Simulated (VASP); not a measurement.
# Zr (I4/mmm) in VASP: notebook

Zr is run at these levels: PBEsol; tasks: single point.

Everything below comes from runs of VASP 6.6.1. Logs are shortened: lines on timing, memory, paths and dates and some standing lists are left out, and cuts for length are marked.

## 1. The cell of the first run

The structure is tetragonal, space group I4/mmm (No. 139). The conventional cell has a = 3.317 Å, b = 3.317 Å, c = 4.149 Å, α = 90.00°, β = 90.00°, γ = 90.00°. Within 4.2 Å of Zr (site symmetry 4/mmm) lie 14 Zr at 3.13 to 4.15 Å.

## 2. Single point, PBEsol (strain +0.040 along x and y, -0.080 along z)

INCAR reads:

```
SYSTEM = Zr
  PREC = Accurate
  ENCUT = 520
  EDIFF = 1E-6
  ISMEAR = 0
  SIGMA = 0.15
  LREAL = .False.
  LASPH = .True.
  NELM = 100
  ALGO = Normal
  ISIF = 2
  LWAVE = .False.
  LCHARG = .False.
  GGA = PS
  NBANDS = 12
```

KPOINTS reads:

```
regular mesh
0
Gamma
  18 18 18
  0 0 0
```

POSCAR reads:

```
Zr
1.0
    0.0000000000      2.3452000000      2.0746000000
    2.3452000000      0.0000000000      2.0746000000
    2.3452000000      2.3452000000      0.0000000000
Zr
1
Direct
    0.0000000000      0.0000000000      0.0000000000
```

Potentials or basis: VASP PAW PBE potentials, release 64 (Zr_sv).

On the command line:

```
> cat potpaw_PBE.64/Zr_sv/POTCAR > POTCAR
> mpirun -np 1 vasp_std > vasp.out
```

OUTCAR:

```text
SYSTEM = Zr
   PREC = Accurate
   ENCUT = 520
   EDIFF = 1E-6
   ISMEAR = 0
   LREAL = .False.
   LASPH = .True.
   NELM = 100
   ISIF = 2
   GGA = PS

 ion  position               nearest neighbor table
   1  0.000  0.000  0.000-

  LATTYP: Found a body centered tetragonal cell.
 ALAT       =     3.3166136465
 C/A-ratio  =     1.2510350744

  Lattice vectors:

 A1 = (   0.0000000000,  -2.3452000000,  -2.0746000000)
 A2 = (   0.0000000000,   2.3452000000,  -2.0746000000)
 A3 = (   2.3452000000,   0.0000000000,   2.0746000000)

Analysis of symmetry for initial positions (statically):
=====================================================================
 Subroutine PRICEL returns:
 Original cell was already a primitive cell.

 Routine SETGRP: Setting up the symmetry group for a
 body centered tetragonal supercell.

 Subroutine GETGRP returns: Found 16 space group operations
 (whereof 16 operations were pure point group operations)
 out of a pool of 16 trial point group operations.

The static configuration has the point symmetry D_4h.

Analysis of symmetry for dynamics (positions and initial velocities):
=====================================================================
 Subroutine PRICEL returns:
 Original cell was already a primitive cell.

 Routine SETGRP: Setting up the symmetry group for a
 body centered tetragonal supercell.

 Subroutine GETGRP returns: Found 16 space group operations
 (whereof 16 operations were pure point group operations)
 out of a pool of 16 trial point group operations.

The dynamic configuration has the point symmetry D_4h.

 Subroutine INISYM returns: Found 16 space group operations
 (whereof 16 operations are pure point group operations),
 and found     1 'primitive' translations

----------------------------------------------------------------------------------------

                                     Primitive cell

  volume of cell :      22.8204

  direct lattice vectors                    reciprocal lattice vectors
     0.000000000  2.345200000  2.074600000    -0.213201433  0.213201433  0.241010315
     2.345200000  0.000000000  2.074600000     0.213201433 -0.213201433  0.241010315
     2.345200000  2.345200000  0.000000000     0.213201433  0.213201433 -0.241010315

  length of vectors
     3.131122514  3.131122514  3.316613646     0.385999578  0.385999578  0.385999578

  position of ions in fractional coordinates (direct lattice)
     0.000000000  0.000000000  0.000000000

  ion indices of the primitive-cell ions
   primitive index   ion index
                 1           1

----------------------------------------------------------------------------------------

 KPOINTS: regular mesh

Automatic generation of k-mesh.
 Grid dimensions read from file:
 generate k-points for:   18   18   18

 Generating k-lattice:

  Cartesian coordinates                     Fractional coordinates (reciprocal lattice)
    -0.011844524  0.011844524  0.013389462     0.055555556  0.000000000  0.000000000
     0.011844524 -0.011844524  0.013389462     0.000000000  0.055555556  0.000000000
     0.011844524  0.011844524 -0.013389462     0.000000000  0.000000000  0.055555556

  Length of vectors
     0.021444421  0.021444421  0.021444421

  Shift w.r.t. Gamma in fractional coordinates (k-lattice)
     0.000000000  0.000000000  0.000000000

 Subroutine IBZKPT returns following result:
 ===========================================

 Found    480 irreducible k-points:

 Following reciprocal coordinates:
            Coordinates               Weight
  0.000000  0.000000  0.000000      1.000000
  0.055556 -0.000000  0.000000      8.000000
  0.111111 -0.000000  0.000000      8.000000
  0.166667 -0.000000  0.000000      8.000000
  0.222222 -0.000000  0.000000      8.000000
  0.277778  0.000000  0.000000      8.000000
[... 16 lines left out ...]
 -0.277778  0.055556  0.000000      8.000000
 -0.222222  0.055556  0.000000      8.000000
 [... further k-points ...]
   k-points           NKPTS =    480   k-points in BZ     NKDIM =    480   number of bands    NBANDS=     12
   number of dos      NEDOS =    301   number of ions     NIONS =      1
   total plane-waves  NPLWV =  16128
   dimension x,y,z NGX =    24 NGY =   24 NGZ =   28
   dimension x,y,z NGXF=    48 NGYF=   48 NGZF=   56
   ions per type =               1
   NGX,Y,Z   is equivalent  to a cutoff of  12.74, 12.74, 14.04 a.u.
   NGXF,Y,Z  is equivalent  to a cutoff of  25.49, 25.49, 28.07 a.u.
 SYSTEM =  Zr
   PREC   = accura    normal or accurate (medium, high low for compatibility)
   ISTART =      0    job   : 0-new  1-cont  2-samecut
   ICHARG =      2    charge: 1-file 2-atom 10-const
   ISPIN  =      1    spin polarized calculation?
   LNONCOLLINEAR =      F non collinear calculations
   LSORBIT =      F    spin-orbit coupling
   LASPH  =      T    aspherical Exc in radial PAW
   ENCUT  =  520.0 eV  38.22 Ry    6.18 a.u.   5.82  5.82  6.17*2*pi/ulx,y,z
   NELM   =    100;   NELMIN=  2; NELMDL= -5     # of ELM steps
   EDIFF  = 0.1E-05   stopping-criterion for ELM
   LREAL  =      F    real-space projection
   EDIFFG = 0.1E-04   stopping-criterion for IOM
   NSW    =      0    number of steps for IOM
   IBRION =     -1    ionic relax: 0-MD 1-quasi-New 2-CG
   NFREE  =      0    steps in history (QN), initial steepest desc. (CG)
   ISIF   =      2    stress and relaxation
   ISYM   =      2    0-nonsym 1-usesym 2-fastsym
   POTIM  = 0.5000    time-step for ionic-motion
   TEBEG  =    0.0;   TEEND  =   0.0 temperature during run
   PSTRESS=    0.0 pullay stress
   NELECT =      12.0000    total number of electrons
   NUPDOWN=      -1.0000    fix difference up-down
   EMIN   =  10.00;   EMAX   =-10.00  energy-range for DOS
   EFERMI =   0.00;   METHOD = LEGACY
   ISMEAR =     0;   SIGMA  =   0.15  broadening in eV -4-tet -1-fermi 0-gaus
   EFERMI_NEDOS =   21; number of points for ismear=-14 and -15
   IALGO  =     38    algorithm
   IMIX   =      4    mixing-type and parameters
     AMIX     =   0.40;   BMIX     =  1.00
     AMIX_MAG =   1.60;   BMIX_MAG =  1.00
  volume/ion in A,a.u.               =      22.82       154.00
  Fermi-wavevector in a.u.,A,eV,Ry     =   1.321378  2.497043 23.756328  1.746041
  Thomas-Fermi vector in A             =   2.451136
   LORBIT       =      0    0 simple, 1 ext, 2 COOP (PROOUT), +10 PAW based schemes
   GGA     = PS    functional components
   LHFCALC =     F    Hartree Fock is set to
   AEXX    =    0.0000 exact exchange contribution
   IVDW    =     0    specifies the selected vdW correction
   LEPSILON=     F    determine dielectric tensor
   LRPA    =     F    only Hartree local field effects (RPA)
 non-spin polarized calculation
 Gauss-broadening in eV      SIGMA  =   0.15
  energy-cutoff  :      520.00
  volume of cell :       22.82
 maximum number of plane-waves:       628
   NGX = 11   NGY = 11   NGZ = 13

 number of electron      12.0000000 magnetization

 Free energy of the ion-electron system (eV)
  ---------------------------------------------------
  ext. energy  EPLUGINS =         0.00000000
  ---------------------------------------------------
  free energy    TOTEN  =        -9.03476188 eV

  energy without entropy =       -9.01449683  energy(sigma->0) =       -9.02462935

 E-fermi :   8.9295     XC(G=0): -11.2931

 val. band max:        8.9287757617   @ k =  -0.2778   0.0000   0.0556
 cond. band min:       8.9339758786   @ k =   0.2778   0.0556   0.0000
 fundamental gap:      0.0052001169
 Fermi energy:         8.9294760689

 k-point     1 :       0.0000    0.0000    0.0000
  band No.  band energies     occupation
      1     -39.5848      2.00000
      2     -17.0933      2.00000
      3     -17.0933      2.00000
      4     -17.0824      2.00000
      5       3.3824      2.00000
      6       9.6712      0.00000
      7       9.6712      0.00000
      8      10.8410      0.00000
      9      11.5197      0.00000
     10      13.0532      0.00000
     11      19.7445      0.00000
     12      22.7336      0.00000

 k-point     2 :       0.0556   -0.0000    0.0000
  band No.  band energies     occupation
      1     -39.5802      2.00000
      2     -17.1233      2.00000
      3     -17.1000      2.00000
      4     -17.0877      2.00000
      5       3.4856      2.00000
      6       9.6435      0.00000
      7       9.7142      0.00000
      8      10.8137      0.00000
      9      11.4965      0.00000
     10      12.9876      0.00000
     11      19.9655      0.00000
     12      22.6856      0.00000

 k-point     3 :       0.1111   -0.0000    0.0000
  band No.  band energies     occupation
      1     -39.5668      2.00000
      2     -17.2190      2.00000
      3     -17.1192      2.00000
      4     -17.0929      2.00000
      5       3.7836      2.00000
      6       9.5294      0.00000
      7       9.8089      0.00000
      8      10.7926      0.00000
      9      11.4753      0.00000
     10      12.8260      0.00000
     11      20.5432      0.00000
     12      22.3848      0.00000
[... 286 lines left out ...]
 k-point    23 :      -0.2778    0.0556    0.0000
  band No.  band energies     occupation
      1     -39.4847      2.00000
      2     -17.7478      2.00000
      3     -17.2240      2.00000
      4     -17.1616      2.00000
      5       5.5166      2.00000
      6       8.9848      0.60183
      7       9.6329      0.00000
      8      10.6858      0.00000
      9      12.3349      0.00000
     10      13.2457      0.00000
     11      20.1577      0.00000
     12      22.3891      0.00000

 k-point    24 :      -0.2222    0.0556    0.0000
  band No.  band energies     occupation
      1     -39.5117      2.00000
      2     -17.5719      2.00000
      3     -17.1859      2.00000
      4     -17.1526      2.00000
      5       5.0034      2.00000
      6       9.0141      0.42479
      7       9.8411      0.00000
      8      10.7944      0.00000
      9      11.7126      0.00000
     10      12.9576      0.00000
     11      20.8087      0.00000
     12      22.7672      0.00000

 [... further k-points ...]

------------------------ aborting loop because EDIFF is reached ----------------------------------------

  FORCE on cell =-STRESS in cart. coord.  units (eV):
  Direction    XX          YY          ZZ          XY          YZ          ZX
  --------------------------------------------------------------------------------------
  -------------------------------------------------------------------------------------
  Total       -0.4882922     -0.4882922     -0.1237524      0.0000000      0.0000000      0.0000000
  in kB      -34.2820094    -34.2820094     -8.6884029      0.0000000      0.0000000      0.0000000
  external PRESSURE =     -25.7508072 kB  Pullay stress =       0.0000000 kB

 VOLUME and BASIS-vectors are now :
 -----------------------------------------------------------------------------
  energy-cutoff  :      520.00
  volume of cell :       22.82
      direct lattice vectors                 reciprocal lattice vectors
     0.000000000  2.345200000  2.074600000    -0.213201433  0.213201433  0.241010315
     2.345200000  0.000000000  2.074600000     0.213201433 -0.213201433  0.241010315
     2.345200000  2.345200000  0.000000000     0.213201433  0.213201433 -0.241010315

 POSITION                                       TOTAL-FORCE (eV/Angst)
 -----------------------------------------------------------------------------------
      0.00000      0.00000      0.00000         0.000000     -0.000000      0.000000
 -----------------------------------------------------------------------------------
    total drift:                               -0.000000     -0.000000      0.000000

  FREE ENERGIE OF THE ION-ELECTRON SYSTEM (eV)
  ---------------------------------------------------
  free  energy   TOTEN  =        -9.0347618779 eV

  energy  without entropy=       -9.0144968310  energy(sigma->0) =       -9.02462935
```

Run time: 57 s. Hardware: 1 thread of Intel Xeon 6975P-C (Granite Rapids), shared host; peak memory 0.24 GiB.

What came out:

| Item | Value |
| --- | --- |
| Free energy | -9.0348 eV |
| Pressure | -2.6 GPa |
| Band gap on the k mesh | zero (bands 6 and 7 overlap by 1.69 eV) |

Caveat: the cell differs from its parent crystal (strain +0.040 along x and y, -0.080 along z); the PAW data sets were made with another functional, which shifts forces and pressure a little.

(Continued in part 2 of 2.)
